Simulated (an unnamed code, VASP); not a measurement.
# Si2Mo: VASP beside the unnamed code

```xyz
3
Lattice="-1.6000 1.6000 3.9305 1.6000 -1.6000 3.9305 1.6000 1.6000 -3.9305" Properties=species:S:1:pos:R:3 pbc="T T T"
Si    0.0000    0.0000    2.6177
Si    0.0000    0.0000    5.2433
Mo    0.0000    0.0000    0.0000
```

Alike in both runs: task relaxation of cell and atoms; functional PBE; k mesh 18 × 18 × 18; occupations gaussian, width 0.3 eV; no spin polarisation.

```csv
,VASP,unnamed code
version,VASP 6.6.1,unnamed code
potentials or method,"VASP PAW PBE potentials, release 64 (Si, Mo_sv)","scalar-relativistic, plane waves, PAW"
plane-wave cutoff (eV),600,420
valence electrons in the cell,22,22
```

```tsv
	VASP	unnamed code	unnamed code less VASP
gap on the k mesh at the Fermi level, each at its own relaxed structure (eV)	none	none	-
relaxed volume (Å³/atom)	13.59	13.58	-0.008
relaxed length of the cell vector where the two differ most in proportion (Å)	4.548	4.547	-0.0008
```

A gap of «none» marks a metal or a gap that the smearing closes.

Time and hardware:

|  | VASP | unnamed code |
| --- | --- | --- |
| wall time | not given | 81 s |
| run on | 1 core | 1 thread |
| processor | Intel Xeon Platinum 8259CL (Skylake/Cascade Lake) | Intel Xeon Platinum 8375C (Ice Lake) |
| launch command | `mpirun -np 1 vasp_std > vasp.out` | `dft run input.yaml --threads 1 --pin off --max-ram 3072MiB --backend cpu --events-out ev --progress --plain --runs-dir out` |

Each time is that of a single run on a shared host, so it is rough. The unnamed code's time covers its whole relaxation, of 5 steps. The unnamed code was a development build.
